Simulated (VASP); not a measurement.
# Hf (Fm-3m) in VASP: a series of runs

The runs below take Hf through electric field gradients, with PBE.

Everything below comes from runs of VASP 6.6.1. Logs are shortened: lines on timing, memory, paths and dates and some standing lists are left out, and cuts for length are marked.

### 1 The cell of the first run

The structure is cubic, space group Fm-3m (No. 225). Conventional cell: a = 4.380 Å, b = 4.380 Å, c = 4.380 Å, α = 90.00°, β = 90.00°, γ = 90.00°. Within 4.1 Å of Hf (site symmetry m-3m) lie 12 Hf at 3.10 Å.

This isn't the form of Hf at room conditions, which is hcp.

### 2 Electric field gradients, PBE (21.01 Å³/atom)

File INCAR:

```
PREC = Accurate
ENCUT = 400
EDIFF = 1E-8
ISMEAR = -1
SIGMA = 0.03
LREAL = F
LASPH = T
NELM = 120
ALGO = Normal
ISIF = 2
LWAVE = F
LCHARG = F
GGA = PE
LEFG = T
NBANDS = 11
GGA_COMPAT = F
```

File KPOINTS:

```
regular mesh
0
Gamma
  13 13 13
```

File POSCAR:

```
Hf
1.0
    0.0000000000      2.1899963220      2.1899963220
    2.1899963220      0.0000000000      2.1899963220
    2.1899963220      2.1899963220      0.0000000000
Hf
1
Direct
    0.0000000000      0.0000000000      0.0000000000
```

Potentials or basis: VASP PAW PBE potentials, release 64 (Hf_pv).

The run is started by

```bash
cat potpaw_PBE.64/Hf_pv/POTCAR > POTCAR
mpirun -np 1 vasp_std > vasp.out
```

OUTCAR:

```text
PREC = Accurate
   ENCUT = 400
   EDIFF = 1E-8
   ISMEAR = -1
   LREAL = F
   LASPH = T
   NELM = 120
   ISIF = 2
   GGA = PE

 ion  position               nearest neighbor table
   1  0.000  0.000  0.000-

  LATTYP: Found a face centered cubic cell.
 ALAT       =     4.3799926440

  Lattice vectors:

 A1 = (   0.0000000000,   2.1899963220,   2.1899963220)
 A2 = (   2.1899963220,   0.0000000000,   2.1899963220)
 A3 = (   2.1899963220,   2.1899963220,   0.0000000000)

Analysis of symmetry for initial positions (statically):
=====================================================================
 Subroutine PRICEL returns:
 Original cell was already a primitive cell.

 Routine SETGRP: Setting up the symmetry group for a
 face centered cubic supercell.

 Subroutine GETGRP returns: Found 48 space group operations
 (whereof 48 operations were pure point group operations)
 out of a pool of 48 trial point group operations.

The static configuration has the point symmetry O_h .

Analysis of symmetry for dynamics (positions and initial velocities):
=====================================================================
 Subroutine PRICEL returns:
 Original cell was already a primitive cell.

 Routine SETGRP: Setting up the symmetry group for a
 face centered cubic supercell.

 Subroutine GETGRP returns: Found 48 space group operations
 (whereof 48 operations were pure point group operations)
 out of a pool of 48 trial point group operations.

The dynamic configuration has the point symmetry O_h .

 Subroutine INISYM returns: Found 48 space group operations
 (whereof 48 operations are pure point group operations),
 and found     1 'primitive' translations

----------------------------------------------------------------------------------------

                                     Primitive cell

  volume of cell :      21.0068

  direct lattice vectors                    reciprocal lattice vectors
     0.000000000  2.189996322  2.189996322    -0.228310886  0.228310886  0.228310886
     2.189996322  0.000000000  2.189996322     0.228310886 -0.228310886  0.228310886
     2.189996322  2.189996322  0.000000000     0.228310886  0.228310886 -0.228310886

  length of vectors
     3.097122500  3.097122500  3.097122500     0.395446054  0.395446054  0.395446054

[... 121 lines left out ...]
  free energy    TOTEN  =        -9.82080522 eV

  energy without entropy =       -9.81641230  energy(sigma->0) =       -9.81860876

 E-fermi :   5.1768     XC(G=0): -11.5757

 val. band max:        5.1763754114   @ k =   0.3077   0.0000   0.0000
 cond. band min:       5.1831678023   @ k =  -0.3077   0.3077   0.0000
 fundamental gap:      0.0067923909
 Fermi energy:         5.1767938665

 k-point     1 :       0.0000    0.0000    0.0000
  band No.  band energies     occupation
      1     -24.5963      2.00000
      2     -24.5963      2.00000
      3     -24.5963      2.00000
      4      -2.2349      2.00000
      5       6.6142      0.00000
      6       6.6142      0.00000
      7       6.6142      0.00000
      8       9.6383      0.00000
      9       9.6383      0.00000
     10      16.7121      0.00000
     11      18.4731      0.00000
[... 309 lines left out ...]
 k-point    24 :       0.4615    0.1538    0.0000
  band No.  band energies     occupation
      1     -25.4738      2.00000
      2     -24.8408      2.00000
      3     -24.7804      2.00000
      4       1.9220      2.00000
      5       4.7246      2.00000
      6       5.8549      0.00000
      7       7.2320      0.00000
      8      11.5895      0.00000
      9      12.0405      0.00000
     10      15.4565      0.00000
     11      18.4625      0.00000

 [... further k-points ...]

------------------------ aborting loop because EDIFF is reached ----------------------------------------

  FORCE on cell =-STRESS in cart. coord.  units (eV):
  Direction    XX          YY          ZZ          XY          YZ          ZX
  --------------------------------------------------------------------------------------
  -------------------------------------------------------------------------------------
  Total        1.0220282      1.0220282      1.0220282     -0.0000000     -0.0000000      0.0000000
  in kB       77.9494977     77.9494977     77.9494977     -0.0000000     -0.0000000      0.0000000
  external PRESSURE =      77.9494977 kB  Pullay stress =       0.0000000 kB

 VOLUME and BASIS-vectors are now :
 -----------------------------------------------------------------------------
  energy-cutoff  :      400.00
  volume of cell :       21.01
      direct lattice vectors                 reciprocal lattice vectors
     0.000000000  2.189996322  2.189996322    -0.228310886  0.228310886  0.228310886
     2.189996322  0.000000000  2.189996322     0.228310886 -0.228310886  0.228310886
     2.189996322  2.189996322  0.000000000     0.228310886  0.228310886 -0.228310886

 POSITION                                       TOTAL-FORCE (eV/Angst)
 -----------------------------------------------------------------------------------
      0.00000      0.00000      0.00000         0.000000      0.000000     -0.000000
 -----------------------------------------------------------------------------------
    total drift:                                0.000000      0.000000     -0.000000

  FREE ENERGIE OF THE ION-ELECTRON SYSTEM (eV)
  ---------------------------------------------------
  free  energy   TOTEN  =        -9.8208052182 eV

  energy  without entropy=       -9.8164122980  energy(sigma->0) =       -9.81860876

 Electric field gradients (V/A^2)
---------------------------------------------------------------------
 ion       V_xx      V_yy      V_zz      V_xy      V_xz      V_yz
---------------------------------------------------------------------
   1       0.000     0.000    -0.000     0.000     0.000     0.000
---------------------------------------------------------------------

 Electric field gradients after diagonalization (V/A^2)
 (convention: |V_zz| > |V_xx| > |V_yy|)
----------------------------------------------------------------------
 ion       V_xx      V_yy      V_zz     asymmetry (V_yy - V_xx)/ V_zz
----------------------------------------------------------------------
   1      -0.000    -0.000     0.001       0.000
----------------------------------------------------------------------

           NMR quadrupolar parameters

 Cq : quadrupolar parameter    Cq=e*Q*V_zz/h
 eta: asymmetry parameters     (V_yy - V_xx)/ V_zz
 Q  : nuclear electric quadrupole moment in mb (millibarn)
----------------------------------------------------------------------
 ion       Cq(MHz)       eta       Q (mb)
----------------------------------------------------------------------
   1       0.000       0.000       1.000
----------------------------------------------------------------------
```

stdout:

```text
POSCAR found type information on POSCAR Hf
 POSCAR found :  1 types and       1 ions
 scaLAPACK will be used
 LDA part: xc-table for (Slater+PW92), standard interpolation
 POSCAR, INCAR and KPOINTS ok, starting setup
 FFT: planning ... GRIDC
 FFT: planning ... GRID_SOFT
 FFT: planning ... GRID
 WAVECAR not read
 entering main loop
ion   1
```

Wall time 16 s (1 thread of Intel Xeon 8259CL, shared host); peak memory 0.13 GiB.

What came out:

- Free energy: -9.8208 eV
- Pressure: 7.8 GPa
- Band gap on the k mesh: zero (bands 5 and 6 overlap by 2.01 eV)
- Largest electric field gradient by atom: under 0.05 V/Å² on every atom

Levels at points of the mesh, in eV from the Fermi level:
```csv
k point,band 1,band 2,band 3,band 4,band 5,band 6,band 7,band 8,band 9,band 10
"(0.00, 0.00, 0.00)",-29.77,-29.77,-29.77,-7.41,1.44,1.44,1.44,4.46,4.46,11.54
```

Caveat: the cell stands under pressure; spin-orbit coupling is left out, which moves the levels of the heavy elements.

### 3 Electric field gradients, PBE (21.01 Å³/atom)

File INCAR:

```
SYSTEM = Hf
ALGO = Normal
EDIFF = 1E-8
ENCUT = 400
GGA = PE
GGA_COMPAT = .False.
ISIF = 2
ISMEAR = -1
LASPH = .True.
LCHARG = .False.
LEFG = .True.
LREAL = .False.
LWAVE = .False.
NBANDS = 11
NELM = 120
PREC = Accurate
SIGMA = 0.03
```

File KPOINTS:

```
k-points
0
Gamma
  13 13 13
  0 0 0
```

POSCAR is that of step 2.

Potentials or basis: VASP PAW PBE potentials, release 64 (Hf_pv).

The run is started by

```bash
cat potpaw_PBE.64/Hf_pv/POTCAR > POTCAR
mpirun -np 1 vasp_std > vasp.out
```

OUTCAR:

```text
SYSTEM = Hf
   EDIFF = 1E-8
   ENCUT = 400
   GGA = PE
   ISIF = 2
   ISMEAR = -1
   LASPH = .True.
   LREAL = .False.
   NELM = 120
   PREC = Accurate

 ion  position               nearest neighbor table
   1  0.000  0.000  0.000-

  LATTYP: Found a face centered cubic cell.
 ALAT       =     4.3799926440

  Lattice vectors:

 A1 = (   0.0000000000,   2.1899963220,   2.1899963220)
 A2 = (   2.1899963220,   0.0000000000,   2.1899963220)
 A3 = (   2.1899963220,   2.1899963220,   0.0000000000)

Analysis of symmetry for initial positions (statically):
=====================================================================
 Subroutine PRICEL returns:
 Original cell was already a primitive cell.

 Routine SETGRP: Setting up the symmetry group for a
 face centered cubic supercell.

 Subroutine GETGRP returns: Found 48 space group operations
 (whereof 48 operations were pure point group operations)
 out of a pool of 48 trial point group operations.

The static configuration has the point symmetry O_h .

Analysis of symmetry for dynamics (positions and initial velocities):
=====================================================================
 Subroutine PRICEL returns:
 Original cell was already a primitive cell.

 Routine SETGRP: Setting up the symmetry group for a
 face centered cubic supercell.

 Subroutine GETGRP returns: Found 48 space group operations
 (whereof 48 operations were pure point group operations)
 out of a pool of 48 trial point group operations.

The dynamic configuration has the point symmetry O_h .

 Subroutine INISYM returns: Found 48 space group operations
 (whereof 48 operations are pure point group operations),
 and found     1 'primitive' translations

----------------------------------------------------------------------------------------

                                     Primitive cell

  volume of cell :      21.0068

  direct lattice vectors                    reciprocal lattice vectors
     0.000000000  2.189996322  2.189996322    -0.228310886  0.228310886  0.228310886
     2.189996322  0.000000000  2.189996322     0.228310886 -0.228310886  0.228310886
     2.189996322  2.189996322  0.000000000     0.228310886  0.228310886 -0.228310886

  length of vectors
     3.097122500  3.097122500  3.097122500     0.395446054  0.395446054  0.395446054

  position of ions in fractional coordinates (direct lattice)
     0.000000000  0.000000000  0.000000000

  ion indices of the primitive-cell ions
   primitive index   ion index
                 1           1

----------------------------------------------------------------------------------------

 KPOINTS: k-points

Automatic generation of k-mesh.
 Grid dimensions read from file:
 generate k-points for:   13   13   13
[... 70 lines left out ...]
   ISIF   =      2    stress and relaxation
   ISYM   =      2    0-nonsym 1-usesym 2-fastsym
   POTIM  = 0.5000    time-step for ionic-motion
   TEBEG  =    0.0;   TEEND  =   0.0 temperature during run
   PSTRESS=    0.0 pullay stress
   NELECT =      10.0000    total number of electrons
   NUPDOWN=      -1.0000    fix difference up-down
   EMIN   =  10.00;   EMAX   =-10.00  energy-range for DOS
   EFERMI =   0.00;   METHOD = LEGACY
   ISMEAR =    -1;   SIGMA  =   0.03  broadening in eV -4-tet -1-fermi 0-gaus
   EFERMI_NEDOS =   21; number of points for ismear=-14 and -15
   IALGO  =     38    algorithm
   IMIX   =      4    mixing-type and parameters
     AMIX     =   0.40;   BMIX     =  1.00
     AMIX_MAG =   1.60;   BMIX_MAG =  1.00
  volume/ion in A,a.u.               =      21.01       141.76
  Fermi-wavevector in a.u.,A,eV,Ry     =   1.278267  2.415574 22.231451  1.633966
  Thomas-Fermi vector in A             =   2.410819
   LORBIT       =      0    0 simple, 1 ext, 2 COOP (PROOUT), +10 PAW based schemes
   GGA     = PE    functional components
   LHFCALC =     F    Hartree Fock is set to
   AEXX    =    0.0000 exact exchange contribution
   IVDW    =     0    specifies the selected vdW correction
   LEPSILON=     F    determine dielectric tensor
   LRPA    =     F    only Hartree local field effects (RPA)
 non-spin polarized calculation
  energy-cutoff  :      400.00
  volume of cell :       21.01
 maximum number of plane-waves:       388
   NGX = 11   NGY = 11   NGZ = 11

 number of electron      10.0000001 magnetization

 Free energy of the ion-electron system (eV)
  ---------------------------------------------------
  ext. energy  EPLUGINS =         0.00000000
  ---------------------------------------------------
  free energy    TOTEN  =        -9.82080522 eV

  energy without entropy =       -9.81641230  energy(sigma->0) =       -9.81860876

 E-fermi :   5.1768     XC(G=0): -11.5757

 val. band max:        5.1763754114   @ k =   0.3077   0.0000   0.0000
 cond. band min:       5.1831678023   @ k =  -0.3077   0.3077   0.0000
 fundamental gap:      0.0067923909
 Fermi energy:         5.1767938665

 k-point     1 :       0.0000    0.0000    0.0000
  band No.  band energies     occupation
      1     -24.5963      2.00000
      2     -24.5963      2.00000
      3     -24.5963      2.00000
      4      -2.2349      2.00000
      5       6.6142      0.00000
      6       6.6142      0.00000
      7       6.6142      0.00000
      8       9.6383      0.00000
      9       9.6383      0.00000
     10      16.7121      0.00000
     11      18.4731      0.00000
[... 309 lines left out ...]
 k-point    24 :       0.4615    0.1538    0.0000
  band No.  band energies     occupation
      1     -25.4738      2.00000
      2     -24.8408      2.00000
      3     -24.7804      2.00000
      4       1.9220      2.00000
      5       4.7246      2.00000
      6       5.8549      0.00000
      7       7.2320      0.00000
      8      11.5895      0.00000
      9      12.0405      0.00000
     10      15.4565      0.00000
     11      18.4625      0.00000

 [... further k-points ...]

------------------------ aborting loop because EDIFF is reached ----------------------------------------

  FORCE on cell =-STRESS in cart. coord.  units (eV):
  Direction    XX          YY          ZZ          XY          YZ          ZX
  --------------------------------------------------------------------------------------
  -------------------------------------------------------------------------------------
  Total        1.0220282      1.0220282      1.0220282     -0.0000000     -0.0000000      0.0000000
  in kB       77.9494977     77.9494977     77.9494977     -0.0000000     -0.0000000      0.0000000
  external PRESSURE =      77.9494977 kB  Pullay stress =       0.0000000 kB

 VOLUME and BASIS-vectors are now :
 -----------------------------------------------------------------------------
  energy-cutoff  :      400.00
  volume of cell :       21.01
      direct lattice vectors                 reciprocal lattice vectors
     0.000000000  2.189996322  2.189996322    -0.228310886  0.228310886  0.228310886
     2.189996322  0.000000000  2.189996322     0.228310886 -0.228310886  0.228310886
     2.189996322  2.189996322  0.000000000     0.228310886  0.228310886 -0.228310886

 POSITION                                       TOTAL-FORCE (eV/Angst)
 -----------------------------------------------------------------------------------
      0.00000      0.00000      0.00000         0.000000      0.000000     -0.000000
 -----------------------------------------------------------------------------------
    total drift:                                0.000000      0.000000     -0.000000

  FREE ENERGIE OF THE ION-ELECTRON SYSTEM (eV)
  ---------------------------------------------------
  free  energy   TOTEN  =        -9.8208052182 eV

  energy  without entropy=       -9.8164122980  energy(sigma->0) =       -9.81860876

 Electric field gradients (V/A^2)
---------------------------------------------------------------------
 ion       V_xx      V_yy      V_zz      V_xy      V_xz      V_yz
---------------------------------------------------------------------
   1       0.000     0.000    -0.000     0.000     0.000     0.000
---------------------------------------------------------------------

 Electric field gradients after diagonalization (V/A^2)
 (convention: |V_zz| > |V_xx| > |V_yy|)
----------------------------------------------------------------------
 ion       V_xx      V_yy      V_zz     asymmetry (V_yy - V_xx)/ V_zz
----------------------------------------------------------------------
   1      -0.000    -0.000     0.001       0.000
----------------------------------------------------------------------

           NMR quadrupolar parameters

 Cq : quadrupolar parameter    Cq=e*Q*V_zz/h
 eta: asymmetry parameters     (V_yy - V_xx)/ V_zz
 Q  : nuclear electric quadrupole moment in mb (millibarn)
----------------------------------------------------------------------
 ion       Cq(MHz)       eta       Q (mb)
----------------------------------------------------------------------
   1       0.000       0.000       1.000
----------------------------------------------------------------------
```

OSZICAR:

```text
N       E                     dE             d eps       ncg     rms          rms(c)
DAV:   1     0.108756619591E+02    0.10876E+02   -0.50268E+03  1880   0.691E+02
DAV:   2    -0.975632953411E+01   -0.20632E+02   -0.19988E+02  2211   0.138E+02
DAV:   3    -0.101211380674E+02   -0.36481E+00   -0.36254E+00  2329   0.134E+01
DAV:   4    -0.101223793606E+02   -0.12413E-02   -0.12412E-02  2136   0.953E-01
DAV:   5    -0.101223853796E+02   -0.60191E-05   -0.60187E-05  2405   0.580E-02    0.473E+01
DAV:   6    -0.990121748114E+01    0.22117E+00   -0.18261E-01  2100   0.324E+00    0.285E+01
DAV:   7    -0.982465566036E+01    0.76562E-01   -0.30269E-01  2160   0.403E+00    0.141E+00
DAV:   8    -0.982076296181E+01    0.38927E-02   -0.22481E-02  2085   0.105E+00    0.998E-02
DAV:   9    -0.982080463266E+01   -0.41671E-04   -0.37446E-04  2206   0.149E-01    0.541E-02
DAV:  10    -0.982080517075E+01   -0.53809E-06   -0.18285E-05  2124   0.339E-02    0.537E-02
DAV:  11    -0.982080520244E+01   -0.31685E-07   -0.26822E-06  2233   0.124E-02    0.432E-03
DAV:  12    -0.982080526045E+01   -0.58014E-07   -0.38151E-08  2191   0.186E-03    0.224E-03
DAV:  13    -0.982080521604E+01    0.44416E-07   -0.39630E-10  1344   0.173E-04    0.914E-05
DAV:  14    -0.982080521822E+01   -0.21870E-08   -0.25381E-11  1125   0.458E-05
   1 F= -.98208052E+01 E0= -.98186088E+01  d E =-.439292E-02
```

Run time: 14 s. Hardware: 1 thread of Intel Xeon 8259CL, shared host; peak memory 0.13 GiB.

Results:

```yaml
Free_energy: -9.8208 eV
Pressure: 7.8 GPa
Band_gap_on_the_k_mesh: zero (bands 5 and 6 overlap by 2.01 eV)
Largest_electric_field_gradient_by_atom: under 0.05 V/Å² on every atom
```

Caveat: the cell stands under pressure; spin-orbit coupling is left out, which moves the levels of the heavy elements.
